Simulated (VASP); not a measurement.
The system is CoNiO2.

```
Ni Co O
1.0
     3.01433    0.00000    0.00000
     0.00000    3.01433    0.00000
     0.00000    0.00000    4.22229
Ni Co O
1 1 2
Direct
  0.00000 0.00000 0.00000
  0.50000 0.50000 0.50000
  0.00000 0.00000 0.50000
  0.50000 0.50000 0.00000
```

Base run:

```yaml
Program: VASP 6.6.1
Functional: PBEsol
Potentials_or_basis: VASP PAW PBE potentials, release 64 (Ni_sv_GW, Co_sv, O)
Cutoff: 700 eV
k_mesh: 7 × 7 × 5
Occupations: fermi-dirac, width 0.05 eV
Spin: collinear spin, ferromagnetic start
Starting_moments: "[0.733333, 1.46667, 0.0, 0.0] μB"
Fixed_moment: 2.2 μB
```

Its results: pressure -15.5 GPa; site moments Ni -0.52; Co +2.41; O +0.18, +0.04 μB.

Task: The run is repeated on the same cell with these changes: fixed moment from 2.2 μB to 3.8 μB; moments at the start from [0.73, 1.47, 0.0, 0.0] to [1.27, 2.53, 0.0, 0.0]. What comes out?

Result: Pressure -16.0 GPa; site moments Ni +1.08; Co +2.21; O +0.20, +0.18 μB.

Caveats: the cell stands under tension; the PAW data sets were made with another functional, which shifts forces and pressure a little; the total moment is fixed, so each spin has its own Fermi level and the state may be an excited one.

Time and hardware: of two timed runs behind this (PBEsol single point; inputs of 4 atoms), the shorter needed 5.4 min of wall time and the longer 5.7 min, on one MPI rank of Intel Xeon Platinum 8259CL (Skylake/Cascade Lake) or Intel Xeon Platinum 8375C (Ice Lake). Launch command: `mpirun -np 1 vasp_std > vasp.out`. The hosts were shared with other jobs.
